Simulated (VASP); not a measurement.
Crystal: S.

```xyz
4
Lattice="5.6781 0.0000 0.0000 0.0000 5.6781 0.0000 0.0000 0.0000 2.9496" Properties=species:S:1:pos:R:3 pbc="T T T"
S     5.0159    5.0159    1.4748
S     0.6621    0.6621    1.4748
S     2.1769    3.5011    0.0000
S     3.5011    2.1769    0.0000
```

Base run:

```yaml
Program: VASP 6.6.1
Functional: PBE
Potentials_or_basis: VASP PAW PBE potentials, release 64 (S)
Cutoff: 500 eV
k_mesh: 4 × 4 × 6
Occupations: methfessel-paxton, width 0.0680285 eV
Spin: no spin polarisation
```

Its results: band gap on the k mesh zero (bands 12 and 13 overlap by 1.98 eV); pressure 1.7 GPa; largest force 0.564 eV/Å.

Q: The run is repeated on the same cell with these changes: functional from PBE to PBEsol; occupations from methfessel-paxton, width 0.0680285 eV to gaussian, width 0.1 eV. What comes out?

A: Band gap on the k mesh zero (bands 12 and 13 overlap by 2.03 eV); pressure -0.6 GPa; largest force 0.522 eV/Å.

Caveats: this functional lacks dispersion, which holds the molecules together, so the pressure and a relaxed volume are unreliable; the PAW data sets were made with another functional, which shifts forces and pressure a little (at least some runs).

Wall-clock times with 4 atoms in the input: PBE single point, 32 s; PBEsol single point, 45 s. They ran on one MPI rank of Intel Xeon Platinum 8259CL (Skylake/Cascade Lake). Launch command: `mpirun -np 1 vasp_std > vasp.out`. The times give a sense of scale, and aren't a controlled comparison. The hosts were shared with other jobs.
